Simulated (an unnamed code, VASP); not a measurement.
**Sc3Al11: VASP beside the unnamed code**

```
Al Sc
1.0
     4.10533    0.00000    0.00000
     0.00000    4.10533    0.00000
     0.00000    0.00000   27.31599
Al Sc
11 3
Direct
  0.00000 0.50000 0.27456
  0.50000 0.00000 0.27456
  0.50000 0.50000 0.34971
  0.00000 0.50000 0.42485
  0.50000 0.00000 0.42485
  0.50000 0.50000 0.50000
  0.00000 0.50000 0.57515
  0.50000 0.00000 0.57515
  0.50000 0.50000 0.65029
  0.00000 0.50000 0.72544
  0.50000 0.00000 0.72544
  0.00000 0.00000 0.34971
  0.00000 0.00000 0.50000
  0.00000 0.00000 0.65029
```

Alike in both runs: task single point; functional PBE; k mesh 9 × 9 × 1; occupations gaussian, width 0.1 eV; no spin polarisation.

```csv
,VASP,unnamed code
version,VASP 6.6.1,unnamed code
potentials or method,"VASP PAW PBE potentials, release 64 (Al, Sc_sv)","scalar-relativistic, plane waves, PAW"
plane-wave cutoff (eV),520,420
valence electrons in the cell,66,66
```

|  | VASP | unnamed code | unnamed code less VASP |
| --- | --- | --- | --- |
| gap on the k mesh at the Fermi level (eV) | none | none | - |
| rms of the force components (eV/Å) | 0.083 | 0.082 | -0.0008 |
| work function, face that differs most (eV) | 4.34 | 4.33 | -0.003 |

A gap of «none» marks a metal or a gap that the smearing closes. The unnamed code's warnings: xc potential rough in thin density.

Run times:

|  | VASP | unnamed code |
| --- | --- | --- |
| wall time | not given | 24 s |
| run on | 1 core | 1 thread |
| processor | AMD EPYC 7R43 (Zen 3) | Intel Xeon 6975P-C (Granite Rapids) |
| launch command | `mpirun -np 1 vasp_std > vasp.out` | `dft run input.yaml --threads 1 --pin off --max-ram 2560MiB --backend cpu --events-out ev --progress --plain --runs-dir out` |

Each run was timed once on a host shared with other jobs, which can slow it. A run may also have computed things that aren't shown. The unnamed code was a development build.
